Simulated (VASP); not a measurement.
# Mg (Im-3m) in VASP: a series of runs

Mg is run at these levels: PBE; tasks: relaxation of cell and atoms.

Everything below comes from runs of VASP 6.6.1. Logs are shortened: lines on timing, memory, paths and dates and some standing lists are left out, and cuts for length are marked.

## Step 1: The cell of the first run

Symmetry: Im-3m, No. 229, cubic system. The conventional cell has a = 3.013 Å, b = 3.013 Å, c = 3.013 Å, α = 90.00°, β = 90.00°, γ = 90.00°. Within 3.4 Å of Mg (site symmetry m-3m) lie 14 Mg at 2.61 to 3.01 Å.

This isn't the form of Mg at room conditions, which is hcp.

## Step 2: Relaxation of cell and atoms, PBE, target pressure 50 GPa, at which the enthalpy is minimised

Contents of INCAR:

```
SYSTEM = Mg
PREC = Accurate
ENCUT = 600
EDIFF = 1E-7
ISMEAR = -1
SIGMA = 0.1
LREAL = .FALSE.
LASPH = .TRUE.
NELM = 60
ALGO = Normal
ISIF = 3
LWAVE = .FALSE.
LCHARG = .FALSE.
GGA = PE
IBRION = 2
NSW = 32
EDIFFG = -0.005
PSTRESS = 500.0
```

Contents of KPOINTS:

```
Automatic mesh
0
G
  18 18 18
  0 0 0
```

Contents of POSCAR:

```
Mg
1.0
   -1.5064139543      1.5064139543      1.5064139543
    1.5064139543     -1.5064139543      1.5064139543
    1.5064139543      1.5064139543     -1.5064139543
Mg
1
Direct
    0.0000000000      0.0000000000      0.0000000000
```

Potentials or basis: VASP PAW PBE potentials, release 64 (Mg).

Command:

```
> cat potpaw_PBE.64/Mg/POTCAR > POTCAR
> mpirun -np 1 vasp_std > vasp.out
```

OUTCAR:

```text
SYSTEM = Mg
   PREC = Accurate
   ENCUT = 600
   EDIFF = 1E-7
   ISMEAR = -1
   LREAL = .FALSE.
   LASPH = .TRUE.
   NELM = 60
   ISIF = 3
   GGA = PE
   IBRION = 2
   NSW = 32
   EDIFFG = -0.005
   PSTRESS = 500.0

 ion  position               nearest neighbor table
   1  0.000  0.000  0.000-

  LATTYP: Found a body centered cubic cell.
 ALAT       =     3.0128279086

  Lattice vectors:

 A1 = (  -1.5064139543,   1.5064139543,   1.5064139543)
 A2 = (   1.5064139543,  -1.5064139543,   1.5064139543)
 A3 = (   1.5064139543,   1.5064139543,  -1.5064139543)

Analysis of symmetry for initial positions (statically):
=====================================================================
 Subroutine PRICEL returns:
 Original cell was already a primitive cell.

 Routine SETGRP: Setting up the symmetry group for a
 body centered cubic supercell.

 Subroutine GETGRP returns: Found 48 space group operations
 (whereof 48 operations were pure point group operations)
 out of a pool of 48 trial point group operations.

The static configuration has the point symmetry O_h .

Analysis of symmetry for dynamics (positions and initial velocities):
=====================================================================
 Subroutine PRICEL returns:
 Original cell was already a primitive cell.

 Routine SETGRP: Setting up the symmetry group for a
 body centered cubic supercell.

 Subroutine GETGRP returns: Found 48 space group operations
 (whereof 48 operations were pure point group operations)
 out of a pool of 48 trial point group operations.

The dynamic configuration has the point symmetry O_h .

 Subroutine INISYM returns: Found 48 space group operations
 (whereof 48 operations are pure point group operations),
 and found     1 'primitive' translations

----------------------------------------------------------------------------------------

                                     Primitive cell

  volume of cell :      13.6739

  direct lattice vectors                    reciprocal lattice vectors
    -1.506413954  1.506413954  1.506413954     0.000000000  0.331914079  0.331914079
     1.506413954 -1.506413954  1.506413954     0.331914079  0.000000000  0.331914079
     1.506413954  1.506413954 -1.506413954     0.331914079  0.331914079  0.000000000

  length of vectors
     2.609185506  2.609185506  2.609185506     0.469397392  0.469397392  0.469397392

  position of ions in fractional coordinates (direct lattice)
     0.000000000  0.000000000  0.000000000

  ion indices of the primitive-cell ions
   primitive index   ion index
                 1           1

----------------------------------------------------------------------------------------

 KPOINTS: Automatic mesh

Automatic generation of k-mesh.
 Grid dimensions read from file:
 generate k-points for:   18   18   18

 Generating k-lattice:

  Cartesian coordinates                     Fractional coordinates (reciprocal lattice)
     0.000000000  0.018439671  0.018439671     0.055555556  0.000000000  0.000000000
     0.018439671  0.000000000  0.018439671     0.000000000  0.055555556  0.000000000
     0.018439671  0.018439671  0.000000000     0.000000000  0.000000000  0.055555556

  Length of vectors
     0.026077633  0.026077633  0.026077633

  Shift w.r.t. Gamma in fractional coordinates (k-lattice)
     0.000000000  0.000000000  0.000000000

 Subroutine IBZKPT returns following result:
 ===========================================

 Found    195 irreducible k-points:

 Following reciprocal coordinates:
            Coordinates               Weight
  0.000000  0.000000  0.000000      1.000000
  0.055556  0.000000  0.000000     12.000000
  0.111111  0.000000  0.000000     12.000000
  0.166667  0.000000  0.000000     12.000000
  0.222222  0.000000  0.000000     12.000000
  0.277778  0.000000  0.000000     12.000000
[... 16 lines left out ...]
  0.333333  0.111111  0.000000     48.000000
  0.388889  0.111111  0.000000     48.000000
 [... further k-points ...]
   k-points           NKPTS =    195   k-points in BZ     NKDIM =    195   number of bands    NBANDS=      5
   number of dos      NEDOS =    301   number of ions     NIONS =      1
   total plane-waves  NPLWV =  13824
   dimension x,y,z NGX =    24 NGY =   24 NGZ =   24
   dimension x,y,z NGXF=    48 NGYF=   48 NGZF=   48
   ions per type =               1
   NGX,Y,Z   is equivalent  to a cutoff of  15.29, 15.29, 15.29 a.u.
   NGXF,Y,Z  is equivalent  to a cutoff of  30.58, 30.58, 30.58 a.u.
 SYSTEM =  Mg
   PREC   = accura    normal or accurate (medium, high low for compatibility)
   ISTART =      0    job   : 0-new  1-cont  2-samecut
   ICHARG =      2    charge: 1-file 2-atom 10-const
   ISPIN  =      1    spin polarized calculation?
   LNONCOLLINEAR =      F non collinear calculations
   LSORBIT =      F    spin-orbit coupling
   LASPH  =      T    aspherical Exc in radial PAW
   ENCUT  =  600.0 eV  44.10 Ry    6.64 a.u.   5.21  5.21  5.21*2*pi/ulx,y,z
   NELM   =     60;   NELMIN=  2; NELMDL= -5     # of ELM steps
   EDIFF  = 0.1E-06   stopping-criterion for ELM
   LREAL  =      F    real-space projection
   EDIFFG = -.5E-02   stopping-criterion for IOM
   NSW    =     32    number of steps for IOM
   IBRION =      2    ionic relax: 0-MD 1-quasi-New 2-CG
   NFREE  =      1    steps in history (QN), initial steepest desc. (CG)
   ISIF   =      3    stress and relaxation
   ISYM   =      2    0-nonsym 1-usesym 2-fastsym
   POTIM  = 0.5000    time-step for ionic-motion
   TEBEG  =    0.0;   TEEND  =   0.0 temperature during run
   PSTRESS=  500.0 pullay stress
   NELECT =       2.0000    total number of electrons
   NUPDOWN=      -1.0000    fix difference up-down
   EMIN   =  10.00;   EMAX   =-10.00  energy-range for DOS
   EFERMI =   0.00;   METHOD = LEGACY
   ISMEAR =    -1;   SIGMA  =   0.10  broadening in eV -4-tet -1-fermi 0-gaus
   EFERMI_NEDOS =   21; number of points for ismear=-14 and -15
   IALGO  =     38    algorithm
   IMIX   =      4    mixing-type and parameters
     AMIX     =   0.40;   BMIX     =  1.00
     AMIX_MAG =   1.60;   BMIX_MAG =  1.00
  volume/ion in A,a.u.               =      13.67        92.28
  Fermi-wavevector in a.u.,A,eV,Ry     =   0.862556  1.629994 10.122767  0.744002
  Thomas-Fermi vector in A             =   1.980375
   LORBIT       =      0    0 simple, 1 ext, 2 COOP (PROOUT), +10 PAW based schemes
   GGA     = PE    functional components
   LHFCALC =     F    Hartree Fock is set to
   AEXX    =    0.0000 exact exchange contribution
   IVDW    =     0    specifies the selected vdW correction
   LEPSILON=     F    determine dielectric tensor
   LRPA    =     F    only Hartree local field effects (RPA)
 conjugate gradient relaxation of ions
 non-spin polarized calculation
  energy-cutoff  :      600.00
  volume of cell :       13.67
 maximum number of plane-waves:       470
 NGX is ok and might be reduce to    24

--------------------------------------- Ionic step        1  -------------------------------------------

 number of electron       2.0000000 magnetization

 Free energy of the ion-electron system (eV)
  ---------------------------------------------------
  ext. energy  EPLUGINS =         0.00000000
  ---------------------------------------------------
  free energy    TOTEN  =        -0.53724451 eV

  energy without entropy =       -0.52650529  energy(sigma->0) =       -0.53187490

------------------------ aborting loop because EDIFF is reached ----------------------------------------

  FORCE on cell =-STRESS in cart. coord.  units (eV):
  Direction    XX          YY          ZZ          XY          YZ          ZX
  --------------------------------------------------------------------------------------
  -------------------------------------------------------------------------------------
  Total        4.3139769      4.3139769      4.3139769      0.0000000      0.0000000     -0.0000000
  in kB      505.4700407    505.4700407    505.4700407      0.0000000      0.0000000     -0.0000000
  external PRESSURE =       5.4700407 kB  Pullay stress =     500.0000000 kB
[... 59 lines left out ...]
  enthalpy is  TOTEN    =         3.7301167004 eV   P V=        4.2961895960

--------------------------------------- Ionic step        3  -------------------------------------------

 number of electron       2.0000000 magnetization

 Free energy of the ion-electron system (eV)
  ---------------------------------------------------
  ext. energy  EPLUGINS =         0.00000000
  ---------------------------------------------------
  free energy    TOTEN  =        -0.54906273 eV

  energy without entropy =       -0.53830923  energy(sigma->0) =       -0.54368598

 E-fermi :   6.0382     XC(G=0): -10.2545

 val. band max:        5.9740826051   @ k =   0.5000   0.5000   0.1667
 cond. band min:       6.0609969540   @ k =  -0.3889   0.5000   0.2778
 fundamental gap:      0.0869143489
 Fermi energy:         6.0382204816

 k-point     1 :       0.0000    0.0000    0.0000
  band No.  band energies     occupation
      1      -3.4474      2.00000
      2      22.9690      0.00000
      3      22.9690      0.00000
      4      22.9690      0.00000
      5      25.6053      0.00000

 k-point     2 :       0.0556    0.0000    0.0000
  band No.  band energies     occupation
      1      -3.3443      2.00000
      2      21.9712      0.00000
      3      22.3932      0.00000
      4      22.8239      0.00000
      5      24.6672      0.00000
[... 169 lines left out ...]
 k-point    24 :       0.3889    0.1111    0.0000
  band No.  band energies     occupation
      1       3.0171      2.00000
      2       6.5831      0.00856
      3      14.4404      0.00000
      4      19.3406      0.00000
      5      21.6351      0.00000

 [... further k-points ...]
[... 5 lines left out ...]
  --------------------------------------------------------------------------------------
  -------------------------------------------------------------------------------------
  Total        4.2797190      4.2797190      4.2797190     -0.0000000     -0.0000000      0.0000000
  in kB      500.0785248    500.0785248    500.0785248     -0.0000000     -0.0000000      0.0000000
  external PRESSURE =       0.0785248 kB  Pullay stress =     500.0000000 kB
[... 16 lines left out ...]
  FREE ENERGIE OF THE ION-ELECTRON SYSTEM (eV)
  ---------------------------------------------------
  free  energy   TOTEN  =        -0.5490627257 eV

  energy  without entropy=       -0.5383092297  energy(sigma->0) =       -0.54368598

  enthalpy is  TOTEN    =         3.7299842302 eV   P V=        4.2790469559

 reached required accuracy - stopping structural energy minimisation
```

It took 15 s on 1 thread of AMD EPYC 9R45 (Zen 5), shared host; peak memory 0.12 GiB.

What came out:

| Item | Value |
| --- | --- |
| Free energy | -0.5491 eV |
| Relaxed volume | 13.71 Å³/atom |
| Relaxed cell | a = 2.612 Å, b = 2.612 Å, c = 2.612 Å, α = 109.47°, β = 109.47°, γ = 109.47° |
| Space group after relaxing (to 0.1 Å) | Im-3m (No. 229) |
| Energy change on relaxing (the run minimises the enthalpy) | -11.8 meV/atom |
| Ionic steps | 3 |
| Pressure after relaxing | 50.0 GPa |
| Band gap on the k mesh | zero (bands 1 and 2 overlap by 4.85 eV) |

The path:
```tsv
step	energy change (eV)	largest force (eV/Å)	pressure (GPa)	volume (Å³)
1	0.0000	0.0000	50.55	13.67
2	-0.0288	0.0000	49.23	13.77
3	-0.0118	0.0000	50.01	13.71
```

Final structure:
```
CELL_PARAMETERS angstrom
-1.50780 1.50780 1.50780
1.50780 -1.50780 1.50780
1.50780 1.50780 -1.50780
ATOMIC_POSITIONS crystal
Mg 0.00000 0.00000 0.00000
```

Levels at points of the mesh, in eV from the Fermi level:
```tsv
k point	band 1	band 2	band 3	band 4	band 5
(0.00, 0.00, 0.00)	-9.49	16.93	16.93	16.93	19.57
(0.50, 0.00, 0.00)	-2.25	-0.90	10.61	14.09	14.34
(0.50, 0.50, 0.50)	3.95	3.95	5.85	5.85	5.85
```

Caveat: the cell is relaxed towards a set pressure, so the run minimises the enthalpy, not the energy.

## Step 3: Relaxation of cell and atoms, PBE, target pressure 50 GPa, at which the enthalpy is minimised

This run uses another cell than the first one, of 13.72 Å³/atom.

Contents of INCAR:

```
  PREC = Accurate
  ENCUT = 600
  EDIFF = 1E-7
  ISMEAR = -1
  SIGMA = 0.1
  LREAL = False
  LASPH = True
  NELM = 60
  ALGO = Normal
  ISIF = 3
  LWAVE = False
  LCHARG = False
  GGA = PE
  IBRION = 2
  NSW = 60
  EDIFFG = -0.005
  PSTRESS = 500.0
```

Contents of KPOINTS:

```
Automatic mesh
0
Gamma
  18 18 18
```

Contents of POSCAR:

```
Mg
1.0
   -1.5080958132      1.5080958132      1.5080958132
    1.5080958132     -1.5080958132      1.5080958132
    1.5080958132      1.5080958132     -1.5080958132
Mg
1
Direct
    0.0000000000      0.0000000000      0.0000000000
```

Potentials or basis: VASP PAW PBE potentials, release 64 (Mg).

Command:

```
> cat potpaw_PBE.64/Mg/POTCAR > POTCAR
> mpirun -np 1 vasp_std > vasp.out
```

Run time: 13 s. Hardware: 1 thread of AMD EPYC 9R45 (Zen 5), shared host; peak memory 0.12 GiB.

It converged, with:

* Free energy: -0.5490 eV
* Relaxed volume: 13.71 Å³/atom
* Relaxed cell: a = 2.612 Å, b = 2.612 Å, c = 2.612 Å, α = 109.47°, β = 109.47°, γ = 109.47°
* Space group after relaxing (to 0.1 Å): Im-3m (No. 229)
* Energy change on relaxing (the run minimises the enthalpy): +2.6 meV/atom
* Ionic steps: 3
* Pressure after relaxing: 50.0 GPa
* Band gap on the k mesh: zero (bands 1 and 2 overlap by 4.85 eV)

The path:
| step | energy change (eV) | largest force (eV/Å) | pressure (GPa) | volume (Å³) |
| --- | --- | --- | --- | --- |
| 1 | 0.0000 | 0.0000 | 49.89 | 13.72 |
| 2 | 0.0058 | 0.0000 | 50.15 | 13.70 |
| 3 | 0.0026 | 0.0000 | 50.01 | 13.71 |

Final structure:
```cif
data_structure
_symmetry_space_group_name_H-M 'P 1'
_symmetry_Int_Tables_number 1
_cell_length_a 2.6116
_cell_length_b 2.6116
_cell_length_c 2.6116
_cell_angle_alpha 109.471
_cell_angle_beta 109.471
_cell_angle_gamma 109.471
_cell_volume 13.71
loop_
_atom_site_label
_atom_site_type_symbol
_atom_site_fract_x
_atom_site_fract_y
_atom_site_fract_z
_atom_site_occupancy
Mg1 Mg 0.00000 0.00000 0.00000 1
```

Levels at points of the mesh, in eV from the Fermi level:
```tsv
k point	band 1	band 2	band 3	band 4
(0.00, 0.00, 0.00)	-9.49	16.93	16.93	16.93
(0.50, 0.00, 0.00)	-2.25	-0.90	10.61	14.09
(0.50, 0.50, 0.50)	3.95	3.95	5.85	5.85
```

Caveat: the cell is relaxed towards a set pressure, so the run minimises the enthalpy, not the energy.

The gap in the log of VASP goes by the Fermi energy; the results here count the filled bands.